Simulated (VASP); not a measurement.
Crystal: Y2BiIr2.

```xyz
10
Lattice="7.7717 0.0000 0.0000 0.0000 7.7717 0.0000 0.0000 0.0000 3.6996" Properties=species:S:1:pos:R:3 pbc="T T T"
Y     1.3476    5.2335    1.8498
Y     2.5382    1.3476    1.8498
Y     6.4241    2.5382    1.8498
Y     5.2335    6.4241    1.8498
Ir    2.9136    6.7994    0.0000
Ir    0.9722    2.9136    0.0000
Ir    4.8581    0.9722    0.0000
Ir    6.7994    4.8581    0.0000
Bi    0.0000    0.0000    0.0000
Bi    3.8858    3.8858    0.0000
```

Base run:

```yaml
Program: VASP 6.6.1
Functional: PBE
Potentials_or_basis: VASP PAW PBE potentials, release 64 (Y_sv, Ir, Bi_d)
Cutoff: 500 eV
k_mesh: 3 × 3 × 5
Occupations: methfessel-paxton, width 0.0837 eV
Spin: no spin polarisation
```

Its results: band gap on the k mesh zero (bands 55 and 56 overlap by 1.00 eV); pressure -0.5 GPa; largest force 0.217 eV/Å.

**Question.** The run is repeated on the same cell with these changes: functional from PBE to PBEsol. What comes out?

**Answer.** Band gap on the k mesh zero (bands 55 and 56 overlap by 1.00 eV); pressure -5.1 GPa; largest force 0.316 eV/Å.

PBEsol binds more tightly than PBE, so the same cell stands under less pressure.

Caveats: spin-orbit coupling is left out, which moves the levels of the heavy elements; the cell stands under tension (at least some runs); the PAW data sets were made with another functional, which shifts forces and pressure a little (at least some runs).

Wall-clock times with 10 atoms in the input: PBE single point, 3 min; PBEsol single point, 3.1 min. They ran on one MPI rank of Intel Xeon Platinum 8259CL (Skylake/Cascade Lake). Launch command: `mpirun -np 1 vasp_std > vasp.out`. Each time covers all that its run computed. The hosts were shared, so the times are rough.
